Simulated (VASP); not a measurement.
# InSb (R3m) in VASP: notebook

InSb is run at these levels: PBE; tasks: single point.

Everything below comes from runs of VASP 6.6.1. Logs are shortened: lines on timing, memory, paths and dates and some standing lists are left out, and cuts for length are marked.

## 1. The cell of the first run

Symmetry: R3m, No. 160, trigonal system. Conventional cell: a = 4.777 Å, b = 4.777 Å, c = 11.161 Å, α = 90.00°, β = 90.00°, γ = 120.00°. In (site symmetry 3m) has 4 Sb at 2.85 to 2.89 Å within 3.8 Å. Within 3.8 Å of Sb (site symmetry 3m) lie 4 In at 2.85 to 2.89 Å.

## 2. Single point, PBE (epitaxial 111 strain +3.0%)

The input, INCAR:

```
ALGO = Normal
EDIFF = 1E-6
ENCUT = 500
GGA = PE
GGA_COMPAT = False
ISIF = 2
ISMEAR = -1
LASPH = True
LCHARG = False
LREAL = False
LWAVE = False
NBANDS = 16
NELM = 120
PREC = Accurate
SIGMA = 0.02
```

The input, KPOINTS:

```
k-points
0
Gamma
  6 6 6
```

The input, POSCAR:

```
InSb
1.0
   -0.1040675326      3.2738308755      3.2738308755
    3.2738308755     -0.1040675326      3.2738308755
    3.2738308755      3.2738308755     -0.1040675326
In Sb
1 1
Direct
   -0.0025395477     -0.0025395477     -0.0025395477
    0.2525395477      0.2525395477      0.2525395477
```

Potentials or basis: VASP PAW PBE potentials, release 64 (In_d, Sb).

The run is started by

```sh
$ cat potpaw_PBE.64/In_d/POTCAR potpaw_PBE.64/Sb/POTCAR > POTCAR
$ mpirun -np 1 vasp_std > vasp.out
```

OUTCAR:

```text
EDIFF = 1E-6
   ENCUT = 500
   GGA = PE
   ISIF = 2
   ISMEAR = -1
   LASPH = True
   LREAL = False
   NELM = 120
   PREC = Accurate

 ion  position               nearest neighbor table
   1  0.997  0.997  0.997-   2 2.85   2 2.89   2 2.89   2 2.89
   2  0.253  0.253  0.253-   1 2.85   1 2.89   1 2.89   1 2.89

  LATTYP: Found a trigonal (rhomboedric) cell.
 ALAT       =     4.6310654556
 COS(alpha) =     0.4679758716

  Lattice vectors:

 A1 = (  -0.1040675326,   3.2738308755,   3.2738308755)
 A2 = (   3.2738308755,  -0.1040675326,   3.2738308755)
 A3 = (   3.2738308755,   3.2738308755,  -0.1040675326)

Analysis of symmetry for initial positions (statically):
=====================================================================
 Subroutine PRICEL returns:
 Original cell was already a primitive cell.

 Routine SETGRP: Setting up the symmetry group for a
 trigonal (rhombohedral) supercell.

 Subroutine GETGRP returns: Found  6 space group operations
 (whereof  6 operations were pure point group operations)
 out of a pool of 12 trial point group operations.

The static configuration has the point symmetry C_3v.

Analysis of symmetry for dynamics (positions and initial velocities):
=====================================================================
 Subroutine PRICEL returns:
 Original cell was already a primitive cell.

 Routine SETGRP: Setting up the symmetry group for a
 trigonal (rhombohedral) supercell.

 Subroutine GETGRP returns: Found  6 space group operations
 (whereof  6 operations were pure point group operations)
 out of a pool of 12 trial point group operations.

The dynamic configuration has the point symmetry C_3v.

 Subroutine INISYM returns: Found  6 space group operations
 (whereof  6 operations are pure point group operations),
 and found     1 'primitive' translations

----------------------------------------------------------------------------------------

                                     Primitive cell

  volume of cell :      73.5227

  direct lattice vectors                    reciprocal lattice vectors
    -0.104067533  3.273830875  3.273830875    -0.145630410  0.150411649  0.150411649
     3.273830875 -0.104067533  3.273830875     0.150411649 -0.145630410  0.150411649
     3.273830875  3.273830875 -0.104067533     0.150411649  0.150411649 -0.145630410

[... 80 lines left out ...]
   LASPH  =      T    aspherical Exc in radial PAW
   ENCUT  =  500.0 eV  36.75 Ry    6.06 a.u.   8.44  8.44  8.44*2*pi/ulx,y,z
   NELM   =    120;   NELMIN=  2; NELMDL= -5     # of ELM steps
   EDIFF  = 0.1E-05   stopping-criterion for ELM
   LREAL  =      F    real-space projection
   EDIFFG = 0.1E-04   stopping-criterion for IOM
   NSW    =      0    number of steps for IOM
   IBRION =     -1    ionic relax: 0-MD 1-quasi-New 2-CG
   NFREE  =      0    steps in history (QN), initial steepest desc. (CG)
   ISIF   =      2    stress and relaxation
   ISYM   =      2    0-nonsym 1-usesym 2-fastsym
   POTIM  = 0.5000    time-step for ionic-motion
   TEBEG  =    0.0;   TEEND  =   0.0 temperature during run
   PSTRESS=    0.0 pullay stress
   NELECT =      18.0000    total number of electrons
   NUPDOWN=      -1.0000    fix difference up-down
   EMIN   =  10.00;   EMAX   =-10.00  energy-range for DOS
   EFERMI =   0.00;   METHOD = LEGACY
   ISMEAR =    -1;   SIGMA  =   0.02  broadening in eV -4-tet -1-fermi 0-gaus
   EFERMI_NEDOS =   21; number of points for ismear=-14 and -15
   IALGO  =     38    algorithm
   IMIX   =      4    mixing-type and parameters
     AMIX     =   0.40;   BMIX     =  1.00
     AMIX_MAG =   1.60;   BMIX_MAG =  1.00
  volume/ion in A,a.u.               =      36.76       248.08
  Fermi-wavevector in a.u.,A,eV,Ry     =   1.024138  1.935340 14.270593  1.048859
  Thomas-Fermi vector in A             =   2.157909
   LORBIT       =      0    0 simple, 1 ext, 2 COOP (PROOUT), +10 PAW based schemes
   GGA     = PE    functional components
   LHFCALC =     F    Hartree Fock is set to
   AEXX    =    0.0000 exact exchange contribution
   IVDW    =     0    specifies the selected vdW correction
   LEPSILON=     F    determine dielectric tensor
   LRPA    =     F    only Hartree local field effects (RPA)
 non-spin polarized calculation
  energy-cutoff  :      500.00
  volume of cell :       73.52
 maximum number of plane-waves:      1883
 NGX is ok and might be reduce to    36
   NGX = 17   NGY = 17   NGZ = 17

 number of electron      18.0000000 magnetization

 Free energy of the ion-electron system (eV)
  ---------------------------------------------------
  ext. energy  EPLUGINS =         0.00000000
  ---------------------------------------------------
  free energy    TOTEN  =        -6.91670141 eV

  energy without entropy =       -6.91663282  energy(sigma->0) =       -6.91666712

 E-fermi :   4.3177     XC(G=0):  -8.3527

 val. band max:        4.2375270181   @ k =   0.0000   0.0000   0.0000
 cond. band min:       4.3819229458   @ k =   0.5000   0.5000   0.5000
 fundamental gap:      0.1443959277
 Fermi energy:         4.3176824156

 k-point     1 :       0.0000    0.0000    0.0000
  band No.  band energies     occupation
      1     -10.1466      2.00000
      2     -10.1431      2.00000
      3     -10.1431      2.00000
      4     -10.0797      2.00000
      5     -10.0797      2.00000
      6      -5.9236      2.00000
[... 433 lines left out ...]
      3     -10.1123      2.00000
      4     -10.0884      2.00000
      5     -10.0754      2.00000
      6      -4.2068      2.00000
[... 8 lines left out ...]
     15      13.5952      0.00000
     16      14.5010      0.00000

 [... further k-points ...]

------------------------ aborting loop because EDIFF is reached ----------------------------------------

  FORCE on cell =-STRESS in cart. coord.  units (eV):
  Direction    XX          YY          ZZ          XY          YZ          ZX
  --------------------------------------------------------------------------------------
  -------------------------------------------------------------------------------------
  Total       -0.0994993     -0.0994993     -0.0994993      0.3482634      0.3482634      0.3482634
  in kB       -2.1682489     -2.1682489     -2.1682489      7.5892179      7.5892179      7.5892179
  external PRESSURE =      -2.1682489 kB  Pullay stress =       0.0000000 kB

 VOLUME and BASIS-vectors are now :
 -----------------------------------------------------------------------------
  energy-cutoff  :      500.00
  volume of cell :       73.52
      direct lattice vectors                 reciprocal lattice vectors
    -0.104067533  3.273830875  3.273830875    -0.145630410  0.150411649  0.150411649
     3.273830875 -0.104067533  3.273830875     0.150411649 -0.145630410  0.150411649
     3.273830875  3.273830875 -0.104067533     0.150411649  0.150411649 -0.145630410

 POSITION                                       TOTAL-FORCE (eV/Angst)
 -----------------------------------------------------------------------------------
      6.42723      6.42723      6.42723        -0.011144     -0.011144     -0.011144
      1.62726      1.62726      1.62726         0.011144      0.011144      0.011144
 -----------------------------------------------------------------------------------
    total drift:                               -0.000091     -0.000091     -0.000091

  FREE ENERGIE OF THE ION-ELECTRON SYSTEM (eV)
  ---------------------------------------------------
  free  energy   TOTEN  =        -6.9167014116 eV

  energy  without entropy=       -6.9166328187  energy(sigma->0) =       -6.91666712
```

It took 24 s on 1 thread of Intel Xeon Platinum 8375C at 2.90GHz (Ice Lake), shared host; peak memory 0.21 GiB.

Results:

| Property | Result |
| --- | --- |
| Free energy | -6.9167 eV |
| Pressure | -0.2 GPa |
| Largest force | 0.019 eV/Å |
| Band gap on the k mesh | 0.14 eV (least direct gap 0.27 eV) |

Forces in eV/Å, atoms in the order of the input:
```
In  -0.011 -0.011 -0.011
Sb   0.011  0.011  0.011
```

Caveat: the cell differs from its parent crystal (epitaxial 111 strain +3.0%); semilocal functionals underestimate gaps, and a narrow one can read as zero; spin-orbit coupling is left out, which moves the levels of the heavy elements. A k mesh can miss the band edges.

## 3. Single point, PBE (epitaxial 111 strain +4.0%)

The input, INCAR:

```
SYSTEM = InSb
PREC = Accurate ; ENCUT = 500
EDIFF = 1E-6 ; ISMEAR = -1
SIGMA = 0.02 ; LREAL = .False.
LASPH = .True. ; NELM = 120
ALGO = Normal ; ISIF = 2
LWAVE = .False. ; LCHARG = .False.
GGA = PE ; NBANDS = 16
GGA_COMPAT = .False.
```

The input, KPOINTS:

```
regular mesh
0
Gamma
  6 6 6
  0 0 0
```

The input, POSCAR:

```
InSb
1.0
   -0.1371891961      3.2735043421      3.2735043421
    3.2735043421     -0.1371891961      3.2735043421
    3.2735043421      3.2735043421     -0.1371891961
In Sb
1 1
Direct
   -0.0032587236     -0.0032587236     -0.0032587236
    0.2532587236      0.2532587236      0.2532587236
```

Potentials or basis: VASP PAW PBE potentials, release 64 (In_d, Sb).

The run is started by

```sh
$ cat potpaw_PBE.64/In_d/POTCAR potpaw_PBE.64/Sb/POTCAR > POTCAR
$ mpirun -np 1 vasp_std > vasp.out
```

Run time: 22 s. Hardware: 1 thread of Intel Xeon Platinum 8375C at 2.90GHz (Ice Lake), shared host; peak memory 0.22 GiB.

It converged, with:

| Property | Result |
| --- | --- |
| Free energy | -6.9024 eV |
| Pressure | -0.7 GPa |
| Largest force | 0.035 eV/Å |
| Band gap on the k mesh | 0.05 eV (least direct gap 0.33 eV) |

Forces on the atoms (eV/Å):
```
In  -0.020 -0.020 -0.020
Sb   0.020  0.020  0.020
```

Stress tensor (GPa, compression positive):
```
-0.68  0.96  0.96
 0.96 -0.68  0.96
 0.96  0.96 -0.68
```

Levels at points of the mesh, in eV from the valence-band top:
| k point | band 6 | band 7 | band 8 | band 9 | band 10 | band 11 | band 12 | band 13 |
| --- | --- | --- | --- | --- | --- | --- | --- | --- |
| (0.00, 0.00, 0.00) | -10.06 | -0.69 | 0.00 | 0.00 | 0.33 | 2.93 | 2.93 | 3.43 |
| (0.50, 0.00, 0.00) | -8.97 | -5.14 | -0.78 | -0.60 | 0.62 | 3.90 | 4.03 | 6.29 |
| (0.50, 0.50, 0.00) | -8.41 | -5.43 | -2.03 | -1.69 | 1.27 | 1.79 | 7.35 | 7.72 |
| (0.50, 0.50, 0.50) | -8.75 | -5.04 | -0.98 | -0.98 | 0.05 | 3.68 | 3.68 | 5.98 |

Caveat: the cell differs from its parent crystal (epitaxial 111 strain +4.0%); semilocal functionals underestimate gaps, and a narrow one can read as zero; spin-orbit coupling is left out, which moves the levels of the heavy elements. A k mesh can miss the band edges.
